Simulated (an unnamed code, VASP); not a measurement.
**Two plane-wave programs on Hf2Nb**

```
Hf Nb
1.0
     0.00000    3.81378    3.81378
     3.81378    0.00000    3.81378
     3.81378    3.81378    0.00000
Hf Nb
4 2
Cartesian
  4.7672 4.7672 4.7672
  4.7672 2.8603 2.8603
  2.8603 2.8603 4.7672
  2.8603 4.7672 2.8603
  0.0000 0.0000 0.0000
  1.9069 1.9069 1.9069
```

Alike in both runs: task single point; functional PBE; k mesh 4 × 4 × 4; occupations gaussian, width 0.1 eV; no spin polarisation.

```csv
,VASP,unnamed code
version,VASP 6.6.1,unnamed code
potentials or method,"VASP PAW PBE potentials, release 64 (Hf_pv, Nb_sv)","scalar-relativistic, plane waves, PAW"
plane-wave cutoff (eV),520,420
valence electrons in the cell,66,130
```

The unnamed code gave:

* gap on the k mesh at the Fermi level (eV): none
* pressure (GPa): 20.7

Q: Estimate VASP's values.

A: gap on the k mesh at the Fermi level (eV): none; pressure (GPa): 20.3.

A gap of «none» marks a metal or a gap that the smearing closes. VASP's potentials hold 66 valence electrons a cell and the unnamed code's 130, so a difference there can come from the potentials and not from the codes.

Neither program's run includes spin-orbit coupling.

Time and hardware:

- unnamed code: 2.8 s of wall time on 1 thread of an Intel Xeon 6975P-C (Granite Rapids), started by `dft run input.yaml --threads 1 --pin off --max-ram 2560MiB --backend cpu --events-out ev --progress --plain --runs-dir out`.

Each time is that of a single run on a shared host, so it is rough. A run may also have computed things that aren't shown. The unnamed code was a development build. These times show the scale of the cost.
